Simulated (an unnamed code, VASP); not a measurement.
One calculation of Cd4InO, two programs

```xyz
6
Lattice="5.3319 0.0000 0.0000 -2.6660 4.6176 0.0000 0.0000 0.0000 5.4454" Properties=species:S:1:pos:R:3 pbc="T T T"
Cd    0.0000    3.0784    4.1130
Cd    0.0000    3.0784    1.3325
Cd    2.6660    1.5392    4.1130
Cd    2.6660    1.5392    1.3325
In    0.0000    0.0000    2.7227
O     0.0000    0.0000    0.0000
```

Alike in both runs: task single point; functional PBE; k mesh 12 × 12 × 8; occupations gaussian, width 0.1 eV; no spin polarisation.

```csv
,VASP,unnamed code
version,VASP 6.6.1,unnamed code
potentials or method,"VASP PAW PBE potentials, release 64 (Cd, In_d, O)","scalar-relativistic, plane waves, PAW"
plane-wave cutoff (eV),520,420
valence electrons in the cell,67,99
```

VASP gave:

| Quantity | Value |
| --- | --- |
| gap on the k mesh at the Fermi level (eV) | none |
| pressure (GPa) | 0.3 |
| traceless stress, the component that is largest in VASP (GPa) | 0.19 |
| rms of the force components (eV/Å) | 0.007 |

What did the unnamed code give for the same quantities?

gap on the k mesh at the Fermi level (eV): none; pressure (GPa): 0.0; traceless stress, the component that is largest in VASP (GPa): -0.03; rms of the force components (eV/Å): 0.000.

Atom by atom the forces differ by 0.007 eV/Å (rms over components). A gap of «none» marks a metal or a gap that the smearing closes. The functional is the same, so the differences come from potentials, cutoffs and numerics. VASP's potentials hold 67 valence electrons a cell and the unnamed code's 99, so a difference there can come from the potentials and not from the codes.

Time and hardware:

|  | VASP | unnamed code |
| --- | --- | --- |
| wall time | not given | 142 s |
| run on | 1 core | 1 thread |
| processor | Intel Xeon 8259CL | Intel Xeon at 2.7 GHz |
| launch command | `mpirun -np 1 vasp_std > vasp.out` | `dft run input.yaml --threads 1 --pin off --max-ram 2560MiB --backend cpu --events-out ev --progress --plain --runs-dir out` |

Each run was timed once on a shared host, so it is rough. A run may also have computed things that aren't shown. The unnamed code was a development build.
